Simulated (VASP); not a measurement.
# Si5P3 (Pm-3m) in VASP: further runs, part 2 of 2

VASP 6.6.1. Earlier steps stand in the parts before.

**3. Single point, PBE**

File INCAR:

```
SYSTEM = Si5P3
ALGO     = Normal         ! electronic algorithm
EDIFF    = 1E-6           ! SCF threshold, eV
ENCUT    = 500            ! plane-wave cutoff, eV
GGA      = PE             ! functional
GGA_COMPAT= .FALSE.      
ISIF     = 2              ! what is computed and relaxed
ISMEAR   = 0              ! smearing method
LASPH    = .TRUE.         ! aspherical terms in the spheres
LCHARG   = .FALSE.        ! write CHGCAR
LREAL    = .FALSE.        ! projectors in reciprocal space
LWAVE    = .FALSE.        ! write WAVECAR
NBANDS   = 28             ! bands
NELM     = 120            ! most SCF steps
PREC     = Accurate       ! precision mode
SIGMA    = 0.2            ! smearing width, eV
```

File KPOINTS:

```
k-points
0
G
  3 3 3
  0 0 0
```

File POSCAR:

```
Si5P3
1.0
    5.0056219235      0.0000000000      0.0000000000
    0.0000000000      5.0056219235      0.0000000000
    0.0000000000      0.0000000000      5.0056219235
Si P
5 3
Direct
    0.5000000000      0.0000000000      0.0000000000
    0.0000000000      0.5000000000      0.0000000000
    0.0000000000      0.0000000000      0.5000000000
    0.0000000000      0.0000000000      0.0000000000
    0.5000000000      0.5000000000      0.5000000000
    0.0000000000      0.5000000000      0.5000000000
    0.5000000000      0.0000000000      0.5000000000
    0.5000000000      0.5000000000      0.0000000000
```

Potentials or basis: VASP PAW PBE potentials, release 64 (Si, P).

Run with:

```sh
$ cat potpaw_PBE.64/Si/POTCAR potpaw_PBE.64/P/POTCAR > POTCAR
$ mpirun -np 1 vasp_std > vasp.out
```

OUTCAR:

```text
SYSTEM = Si5P3
   EDIFF = 1E-6
   ENCUT = 500
   GGA = PE
   ISIF = 2
   ISMEAR = 0
   LASPH = .TRUE.
   LREAL = .FALSE.
   NELM = 120
   PREC = Accurate

 ion  position               nearest neighbor table
   1  0.500  0.000  0.000-   4 2.50   7 2.50   8 2.50   7 2.50   8 2.50   4 2.50
   2  0.000  0.500  0.000-   4 2.50   6 2.50   8 2.50   6 2.50   4 2.50   8 2.50
   3  0.000  0.000  0.500-   4 2.50   6 2.50   7 2.50   4 2.50   6 2.50   7 2.50
   4  0.000  0.000  0.000-   1 2.50   2 2.50   3 2.50   3 2.50   2 2.50   1 2.50
   5  0.500  0.500  0.500-   6 2.50   7 2.50   8 2.50   8 2.50   7 2.50   6 2.50
   6  0.000  0.500  0.500-   2 2.50   3 2.50   5 2.50   2 2.50   3 2.50   5 2.50
   7  0.500  0.000  0.500-   1 2.50   3 2.50   5 2.50   1 2.50   5 2.50   3 2.50
   8  0.500  0.500  0.000-   1 2.50   2 2.50   5 2.50   5 2.50   1 2.50   2 2.50

  LATTYP: Found a simple cubic cell.
 ALAT       =     5.0056219235

  Lattice vectors:

 A1 = (   5.0056219235,   0.0000000000,   0.0000000000)
 A2 = (   0.0000000000,   5.0056219235,   0.0000000000)
 A3 = (   0.0000000000,   0.0000000000,   5.0056219235)

Analysis of symmetry for initial positions (statically):
=====================================================================
 Subroutine PRICEL returns:
 Original cell was already a primitive cell.

 Routine SETGRP: Setting up the symmetry group for a
 simple cubic supercell.

 Subroutine GETGRP returns: Found 48 space group operations
 (whereof 48 operations were pure point group operations)
 out of a pool of 48 trial point group operations.

The static configuration has the point symmetry O_h .

Analysis of symmetry for dynamics (positions and initial velocities):
=====================================================================
 Subroutine PRICEL returns:
 Original cell was already a primitive cell.

[... 121 lines left out ...]
  Thomas-Fermi vector in A             =   2.205499
   LORBIT       =      0    0 simple, 1 ext, 2 COOP (PROOUT), +10 PAW based schemes
   GGA     = PE    functional components
   LHFCALC =     F    Hartree Fock is set to
   AEXX    =    0.0000 exact exchange contribution
   IVDW    =     0    specifies the selected vdW correction
   LEPSILON=     F    determine dielectric tensor
   LRPA    =     F    only Hartree local field effects (RPA)
 non-spin polarized calculation
 Gauss-broadening in eV      SIGMA  =   0.20
  energy-cutoff  :      500.00
  volume of cell :      125.42
 maximum number of plane-waves:      3203
 NGX is ok and might be reduce to    40

 number of electron      34.9999999 magnetization

 Free energy of the ion-electron system (eV)
  ---------------------------------------------------
  ext. energy  EPLUGINS =         0.00000000
  ---------------------------------------------------
  free energy    TOTEN  =       -41.97440065 eV

  energy without entropy =      -41.85214181  energy(sigma->0) =      -41.91327123

 E-fermi :   8.4485     XC(G=0): -10.8182

 val. band max:        8.4381858964   @ k =   0.3333   0.3333   0.0000
 cond. band min:       8.6657489914   @ k =   0.3333   0.0000   0.0000
 fundamental gap:      0.2275630949
 Fermi energy:         8.4485275587

 k-point     1 :       0.0000    0.0000    0.0000
  band No.  band energies     occupation
      1      -5.8748      2.00000
      2      -2.0939      2.00000
      3      -2.0939      2.00000
      4      -0.5098      2.00000
      5       1.3647      2.00000
      6       1.3647      2.00000
[... 113 lines left out ...]
     27      13.1258      0.00000
     28      13.1258      0.00000

------------------------ aborting loop because EDIFF is reached ----------------------------------------

  FORCE on cell =-STRESS in cart. coord.  units (eV):
  Direction    XX          YY          ZZ          XY          YZ          ZX
  --------------------------------------------------------------------------------------
  -------------------------------------------------------------------------------------
  Total       -0.3551666     -0.3551666     -0.3551666     -0.0000000      0.0000000      0.0000000
  in kB       -4.5369983     -4.5369983     -4.5369983     -0.0000000      0.0000000      0.0000000
  external PRESSURE =      -4.5369983 kB  Pullay stress =       0.0000000 kB

 VOLUME and BASIS-vectors are now :
 -----------------------------------------------------------------------------
  energy-cutoff  :      500.00
  volume of cell :      125.42
      direct lattice vectors                 reciprocal lattice vectors
     5.005621923  0.000000000  0.000000000     0.199775376  0.000000000  0.000000000
     0.000000000  5.005621923  0.000000000     0.000000000  0.199775376  0.000000000
     0.000000000  0.000000000  5.005621923     0.000000000  0.000000000  0.199775376

 POSITION                                       TOTAL-FORCE (eV/Angst)
 -----------------------------------------------------------------------------------
      2.50281      0.00000      0.00000         0.000000      0.000000      0.000000
      0.00000      2.50281      0.00000         0.000000      0.000000      0.000000
      0.00000      0.00000      2.50281         0.000000      0.000000      0.000000
      0.00000      0.00000      0.00000         0.000000      0.000000      0.000000
      2.50281      2.50281      2.50281         0.000000      0.000000      0.000000
      0.00000      2.50281      2.50281         0.000000      0.000000      0.000000
      2.50281      0.00000      2.50281         0.000000      0.000000      0.000000
      2.50281      2.50281      0.00000         0.000000      0.000000      0.000000
 -----------------------------------------------------------------------------------
    total drift:                                0.000000      0.000000     -0.000000

  FREE ENERGIE OF THE ION-ELECTRON SYSTEM (eV)
  ---------------------------------------------------
  free  energy   TOTEN  =       -41.9744006543 eV

  energy  without entropy=      -41.8521418128  energy(sigma->0) =      -41.91327123
```

OSZICAR:

```text
N       E                     dE             d eps       ncg     rms          rms(c)
DAV:   1     0.782533260971E+02    0.78253E+02   -0.13441E+04   224   0.101E+03
DAV:   2    -0.361883828857E+02   -0.11444E+03   -0.10908E+03   272   0.159E+02
DAV:   3    -0.420746109002E+02   -0.58862E+01   -0.57184E+01   280   0.323E+01
DAV:   4    -0.421604087676E+02   -0.85798E-01   -0.85488E-01   272   0.454E+00
DAV:   5    -0.421615363462E+02   -0.11276E-02   -0.11274E-02   276   0.493E-01    0.953E+00
DAV:   6    -0.419677825795E+02    0.19375E+00   -0.35555E-01   272   0.253E+00    0.571E+00
DAV:   7    -0.419732838548E+02   -0.55013E-02   -0.94882E-02   268   0.126E+00    0.163E+00
DAV:   8    -0.419741303592E+02   -0.84650E-03   -0.81372E-03   272   0.431E-01    0.261E-01
DAV:   9    -0.419743180570E+02   -0.18770E-03   -0.11314E-03   272   0.165E-01    0.137E-01
DAV:  10    -0.419743768191E+02   -0.58762E-04   -0.12983E-04   260   0.571E-02    0.590E-02
DAV:  11    -0.419744010223E+02   -0.24203E-04   -0.42538E-05   264   0.334E-02    0.173E-02
DAV:  12    -0.419744006543E+02    0.36799E-06   -0.21152E-06   216   0.743E-03
   1 F= -.41974401E+02 E0= -.41913271E+02  d E =-.122259E+00
```

stdout:

```text
POSCAR found type information on POSCAR SiP
 POSCAR found :  2 types and       8 ions
 scaLAPACK will be used
 LDA part: xc-table for (Slater+PW92), standard interpolation
 POSCAR, INCAR and KPOINTS ok, starting setup
 FFT: planning ... GRIDC
 FFT: planning ... GRID_SOFT
 FFT: planning ... GRID
 WAVECAR not read
 entering main loop
```

It took 13 s on 1 thread of Intel Xeon 8481C, shared host; peak memory 0.23 GiB.

What came out:

```yaml
Free_energy: -41.9744 eV
Pressure: -0.5 GPa
Band_gap_on_the_k_mesh: zero (an odd number of electrons rules out a gap without spin polarisation)
```

Caveat: the k points lie up to 0.42 Å⁻¹ apart, too coarse for converged energies and pressures of a metal; an odd number of electrons without spin polarisation forces a metal; a magnetic or distorted state may lie lower.

The gap in the log of VASP goes by the Fermi energy; the results here count the filled bands.